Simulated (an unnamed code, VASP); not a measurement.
# Two plane-wave programs on KI

Contents of POSCAR:

```
KI
1.0
    2.4740981108     -4.2848179540      0.0000000000
    2.4740981108      4.2848179540      0.0000000000
    0.0000000000      0.0000000000      8.6758806029
K I
2 2
Direct
    0.5000000000      0.5000000000      0.5000000000
    0.5000000000      0.5000000000      0.0000000000
    0.8333973680      0.1666026320      0.2500000000
    0.1666026320      0.8333973680      0.7500000000
```

Contents of INCAR.step1:

```
ALGO = Normal
EDIFF = 1E-4
ENCUT = 520
GGA = PE
ISMEAR = 0
LASPH = T
LCHARG = F
LREAL = F
LWAVE = T
NBANDS = 24
NELM = 60
PREC = Accurate
SIGMA = 0.01
```

The input INCAR.step2:

```
ALGO = Normal
EDIFF = 1E-6
ENCUT = 520
ISIF = 2
ISMEAR = 0
ISTART = 1
LASPH = T
LCHARG = T
LELF = T
LMIXTAU = T
LREAL = F
LVHAR = T
LWAVE = F
METAGGA = R2SCAN
NBANDS = 24
NELM = 60
PREC = Accurate
SIGMA = 0.01
```

KPOINTS

```
k-points
0
Gamma
  6 6 4
```

Input for the unnamed code:

```yaml
crystal:
  lattice:
    - [2.4740981108, -4.284817954, 0.0]
    - [2.4740981108, 4.284817954, 0.0]
    - [0.0, 0.0, 8.6758806029]
  atoms:
    - { symbol: K, position: [0.5, 0.5, 0.5] }
    - { symbol: K, position: [0.5, 0.5, 0.0] }
    - { symbol: I, position: [0.833397368, 0.166602632, 0.25] }
    - { symbol: I, position: [0.166602632, 0.833397368, 0.75] }
kpoints:
  mp_grid: { grid: [6, 6, 4] }
hamiltonian:
  xc: r2scan
scf:
  occupations: { method: fixed }
  n_extra_bands: 5
output:
  forces: true
  stress: true
  eigenvalues: true
```

Alike in both runs: task single point; functional r2SCAN; k mesh 6 × 6 × 4; no spin polarisation.

|  | VASP | unnamed code |
| --- | --- | --- |
| version | VASP 6.6.1 | unnamed code |
| potentials or method | VASP PAW PBE potentials, release 64 (K_sv, I) | plane waves, PAW |
| plane-wave cutoff (eV) | 520 | 500 |
| occupations | gaussian, width 0.01 eV | fixed |
| valence electrons in the cell | 32 | 52 |

|  | VASP | unnamed code | unnamed code less VASP |
| --- | --- | --- | --- |
| gap on the k mesh at the Fermi level (eV) | 4.42 | 4.42 | +0.003 |
| pressure (GPa) | -0.3 | -0.3 | 0.00 |

VASP's potentials were made for PBE, not for r2SCAN. VASP's potentials hold 32 valence electrons a cell and the unnamed code's 52, so a difference there can come from the potentials and not from the codes.

Spin-orbit coupling is off throughout.

How long it took:

|  | unnamed code | VASP |
| --- | --- | --- |
| wall time | 6.3 s | not given |
| run on | 2 threads | 1 core |
| processor | Intel Xeon 6975P-C (Granite Rapids) | AMD EPYC 7R13 (Zen 3) |
| launch command | `dft run input.yaml --threads 2 --pin off --max-ram 2764MiB --backend cpu --events-out ev --progress --plain --runs-dir out` | `mpirun -np 1 vasp_std > vasp.out` |

Each run was timed once on a host shared with other jobs, which can slow it. A time includes anything else that the run computed. The unnamed code was a development build. These times show the scale of the cost.
